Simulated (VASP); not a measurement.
Input of a VASP 6.6.1 run:

File INCAR:

```
SYSTEM = Si17N24
PREC     = Accurate       ! precision mode
ENCUT    = 520            ! plane-wave cutoff, eV
EDIFF    = 1E-6           ! SCF threshold, eV
ISMEAR   = -1             ! smearing method
SIGMA    = 0.05           ! smearing width, eV
LREAL    = Auto         
LASPH    = .TRUE.         ! aspherical terms in the spheres
NELM     = 120            ! most SCF steps
ALGO     = Normal         ! electronic algorithm
ISIF     = 2              ! what is computed and relaxed
LWAVE    = .FALSE.        ! write WAVECAR
LCHARG   = .TRUE.         ! write CHGCAR
GGA      = PS             ! functional
LELF     = .TRUE.         ! ELF
LVHAR    = .TRUE.       
NELECT   = 192.0        
ISYM     = 0            
NBANDS   = 120            ! bands
GGA_COMPAT= .FALSE.
```

File KPOINTS:

```
Automatic mesh
0
Gamma
  1 1 1
  0.25 0.25 0.25
```

The input POSCAR:

```
Si17N24
1.0
    7.6247150000      0.0000000000      0.0000000000
   -3.8123570000      6.6031970000      0.0000000000
    0.0000000000      0.0000000000      8.7312990000
Si N
17 24
Direct
    0.1733460000      0.7645610000      0.0843650000
    0.1796580000      0.7684840000      0.4160070000
    0.1734640000      0.7645820000      0.7476740000
    0.2319600000      0.4020260000      0.0888940000
    0.2319980000      0.4020090000      0.7431690000
    0.5899980000      0.8239480000      0.0831010000
    0.5839020000      0.8209850000      0.4159230000
    0.5900510000      0.8239450000      0.7488160000
    0.8313970000      0.2320100000      0.2567040000
    0.8313730000      0.2319880000      0.5752190000
    0.8267660000      0.2337570000      0.9159410000
    0.7608290000      0.5872110000      0.2500390000
    0.7609300000      0.5872200000      0.5818240000
    0.7661590000      0.5920130000      0.9159090000
    0.4029750000      0.1809840000      0.2491320000
    0.4030390000      0.1810460000      0.5829610000
    0.3993500000      0.1735910000      0.9160220000
    0.3310770000      0.6643400000      0.0773810000
    0.3385030000      0.6859000000      0.4156010000
    0.3311880000      0.6643260000      0.7545660000
    0.6676940000      0.3302900000      0.2455350000
    0.6677410000      0.3303270000      0.5864500000
    0.6629920000      0.3319280000      0.9160650000
    0.3328880000      0.0247920000      0.0809670000
    0.3220090000      0.0365290000      0.4160960000
    0.3329460000      0.0247630000      0.7511320000
    0.9684150000      0.3017530000      0.0821650000
    0.9606140000      0.2919190000      0.4159920000
    0.9683640000      0.3018990000      0.7497470000
    0.7025630000      0.6730970000      0.0804920000
    0.7056020000      0.6749990000      0.4159980000
    0.7026400000      0.6731340000      0.7513780000
    0.6736460000      0.9674470000      0.2453120000
    0.6734440000      0.9674020000      0.5865460000
    0.6699440000      0.9693650000      0.9159280000
    0.0255820000      0.7019600000      0.2480080000
    0.0257280000      0.7020160000      0.5839210000
    0.0274200000      0.6975990000      0.9159550000
    0.3235370000      0.3421340000      0.2336020000
    0.3236170000      0.3421310000      0.5985000000
    0.2892730000      0.3242970000      0.9160290000
```

Potentials or basis: VASP PAW PBE potentials, release 64 (Si, N).

Run with:

```sh
$ cat potpaw_PBE.64/Si/POTCAR potpaw_PBE.64/N/POTCAR > POTCAR
$ mpirun -np 1 vasp_std > vasp.out
```

Task: Estimate the largest force.

Result: 0.183 eV/Å.

Forces on the atoms (eV/Å):
```
Si   0.049  0.141 -0.031
Si  -0.040  0.111 -0.015
Si   0.041  0.130  0.017
Si   0.108  0.004 -0.011
Si   0.097  0.002  0.009
Si  -0.041 -0.015 -0.006
Si   0.030 -0.002 -0.003
Si  -0.041 -0.013 -0.003
Si  -0.039 -0.106 -0.069
Si  -0.044 -0.109  0.076
Si  -0.062 -0.136  0.009
Si  -0.105 -0.018  0.004
Si  -0.104 -0.012  0.009
Si  -0.097 -0.009  0.014
Si   0.031 -0.001  0.012
Si   0.039 -0.016 -0.010
Si   0.021 -0.007  0.007
N   -0.017  0.033  0.014
N    0.028 -0.036  0.012
N   -0.031  0.031 -0.020
N    0.017 -0.042 -0.010
N    0.017 -0.045  0.012
N    0.016 -0.019 -0.007
N   -0.035 -0.151  0.032
N   -0.046 -0.110 -0.011
N   -0.036 -0.140 -0.041
N   -0.095 -0.031 -0.004
N    0.072  0.074 -0.009
N   -0.072 -0.033  0.004
N    0.021 -0.001 -0.004
N    0.016 -0.004 -0.011
N    0.022 -0.001 -0.004
N    0.039  0.128  0.125
N    0.044  0.129 -0.116
N    0.058  0.137  0.005
N    0.094  0.027  0.018
N    0.091  0.022  0.002
N    0.074  0.002  0.006
N   -0.028  0.007 -0.032
N   -0.044  0.018  0.031
N   -0.048  0.063 -0.001
```

Caveat: the cell carries a net charge on a neutralising background, which shifts energy and pressure; the PAW data sets were made with another functional, which shifts forces and pressure a little.

The PBEsol single point behind this (41 atoms in its input) needed 8.5 min of wall time on one MPI rank of Intel Xeon 8481C. The host was shared with other jobs, which can slow a run.
